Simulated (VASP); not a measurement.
Input of a VASP 6.6.1 run:

INCAR

```
SYSTEM = Al3Si
PREC     = Accurate       ! precision mode
ENCUT    = 400            ! plane-wave cutoff, eV
EDIFF    = 1E-6           ! SCF threshold, eV
ISMEAR   = 0              ! smearing method
SIGMA    = 0.1            ! smearing width, eV
LREAL    = .FALSE.        ! projectors in reciprocal space
LASPH    = .TRUE.         ! aspherical terms in the spheres
NELM     = 120            ! most SCF steps
ALGO     = Normal         ! electronic algorithm
ISIF     = 2              ! what is computed and relaxed
LWAVE    = .FALSE.        ! write WAVECAR
LCHARG   = .FALSE.        ! write CHGCAR
LDIPOL   = .TRUE.       
IDIPOL   = 3            
DIPOL    = 0.5 0.5 0.367
GGA      = PE             ! functional
IVDW     = 12             ! dispersion correction
NBANDS   = 14             ! bands
GGA_COMPAT= .FALSE.      
NELMDL   = -8
```

KPOINTS

```
Automatic mesh
0
G
  9 9 1
  0 0 0
```

POSCAR

```
Al3Si
1.0
    2.8567582919      0.0000000000      0.0000000000
    0.0000000000      2.8567582919      0.0000000000
    0.0000000000      0.0000000000     19.6746954090
Al Si
3 1
Direct
    0.5000000000      0.5000000000      0.2033068323
    0.0000000000      0.0000000000      0.3092728581
    0.5000000000      0.5000000000      0.4154928571
    0.5000000000      0.6666666667      0.5395008951
```

Potentials or basis: VASP PAW PBE potentials, release 64 (Al, Si).

Command:

```sh
$ cat potpaw_PBE.64/Al/POTCAR potpaw_PBE.64/Si/POTCAR > POTCAR
$ mpirun -np 1 vasp_std > vasp.out
```

(1) Estimate the dispersion energy per atom.

(2) What does it give for the largest force?

## Answers

(1) -0.260 eV.

(2) 0.268 eV/Å.

Caveat: three body term missing.

The PBE+D3(BJ) single point behind this (4 atoms in its input) took 52 s (wall time) on one MPI rank of Intel Xeon (Emerald Rapids). The host was shared, so the time is rough.
